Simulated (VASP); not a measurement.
Write the native input for VASP 6.6.1 that does the following.

| Quantity | Value |
| --- | --- |
| Task | single point |
| Functional | PBE |
| Potentials or basis | VASP PAW PBE potentials, release 64 (Mo_sv, S) |
| Cutoff | 520 eV |
| k mesh | 6 × 6 × 4 |
| Occupations | gaussian, width 0.05 eV |
| Spin | non-collinear spin, twin_end start, spin-orbit coupling |
| Starting moments | [[0.2, -0.0, -1.29], [0.0, -0.0, 0.0], [0.0, -0.0, 0.0]] μB |
| Dipole correction | no |
| Further INCAR settings | ALGO = Normal; EDIFF = 1e-07; NBANDS = 39 |

The structure of MoS2 lies in POSCAR:

```
MoS2
1.0
    3.1479925200     -1.9297820300      0.0000000000
    3.1479925200      1.9297820300      0.0000000000
   -0.0030992400      0.0000000000      4.4393295900
Mo S
1 2
Direct
    0.0000000000      0.0000000000      0.0000000000
    0.6879000000      0.6879000000      0.2889000000
    0.3121000000      0.3121000000      0.7111000000
```

The input as run:

INCAR

```
ALGO = Normal
EDIFF = 1E-7
ENCUT = 520
GGA = PE
GGA_COMPAT = False
ISIF = 2
ISMEAR = 0
LASPH = True
LCHARG = False
LMAXMIX = 4
LORBIT = 11
LORBMOM = True
LREAL = False
LSORBIT = True
LWAVE = False
MAGMOM = 0.2 0 -1.29 0 0 0 0 0 0
NBANDS = 39
NELM = 150
PREC = Accurate
SIGMA = 0.05
```

KPOINTS

```
k-points
0
Gamma
  6 6 4
```

Potentials or basis: VASP PAW PBE potentials, release 64 (Mo_sv, S).

Command:

```sh
$ cat potpaw_PBE.64/Mo_sv/POTCAR potpaw_PBE.64/S/POTCAR > POTCAR
$ mpirun -np 1 vasp_ncl > vasp.out
```

It gave:

- Pressure: -0.2 GPa
- Largest force: 1.511 eV/Å
- Net moment: 1.57 μB per cell
- Valence electrons inside the program's atomic spheres: Mo 12.19; S 3.68

Caveat: the stress differs along the axes, from -10 to 14 GPa; forces of over 1 eV/Å act on the atoms, so gaps and moduli don't describe the material at rest.

Run time: 32 min on 1 thread of Intel Xeon 8259CL, on a shared host, peak memory 0.44 GiB.
